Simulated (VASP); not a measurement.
Set up this calculation in VASP 6.6.1, as the native input.

```yaml
Task: single point
Functional: LDA
Potentials_or_basis: VASP PAW LDA potentials, release 64 (Mg, Cd, N)
Cutoff: 520 eV
k_mesh: 12 × 12 × 6
Occupations: gaussian, width 0.03 eV
Spin: no spin polarisation
Dipole_correction: no
Further_INCAR_settings: ALGO = Normal; EDIFF = 1e-07; NBANDS = 21
```

The structure of Mg2CdN2 lies in POSCAR:

```
Mg2CdN2
1.0
    3.4107672875      0.0000000000      0.0000000000
   -1.7053836437      2.9538111174      0.0000000000
    0.0000000000      0.0000000000      5.5051245259
Mg Cd N
2 1 2
Direct
    0.6666666667      0.3333333333      0.1534420000
    0.3333333333      0.6666666667      0.8465580000
    0.0000000000      0.0000000000      0.5000000000
    0.6666666667      0.3333333333      0.7722310000
    0.3333333333      0.6666666667      0.2277690000
```

This cell differs from its parent crystal: strain -0.040 along x and y, -0.080 along z.

These files were run (other wordings do the same):

INCAR

```
PREC     = Accurate       # precision mode
ENCUT    = 520            # plane-wave cutoff, eV
EDIFF    = 1E-7           # SCF threshold, eV
ISMEAR   = 0              # smearing method
SIGMA    = 0.03           # smearing width, eV
LREAL    = F              # projectors in reciprocal space
LASPH    = T              # aspherical terms in the spheres
NELM     = 100            # most SCF steps
ALGO     = Normal         # electronic algorithm
ISIF     = 2              # what is computed and relaxed
LWAVE    = F              # write WAVECAR
LCHARG   = F              # write CHGCAR
NBANDS   = 21             # bands
```

KPOINTS

```
Automatic mesh
0
Gamma
  12 12 6
```

Potentials or basis: VASP PAW LDA potentials, release 64 (Mg, Cd, N).

The run is started by

```bash
$ cat potpaw_LDA.64/Mg/POTCAR potpaw_LDA.64/Cd/POTCAR potpaw_LDA.64/N/POTCAR > POTCAR
$ mpirun -np 1 vasp_std > vasp.out
```

Results of the run:

```
Pressure               : 13.6 GPa
Largest force          : 0.507 eV/Å
Band gap on the k mesh : 1.20 eV (least direct gap 1.71 eV)
```

Caveat: the cell differs from its parent crystal (strain -0.040 along x and y, -0.080 along z); the cell stands under pressure.

Wall time 64 s on 1 thread of AMD EPYC 9R45 96-Core Processor (Zen 5), with other jobs on the host, peak memory 0.21 GiB.
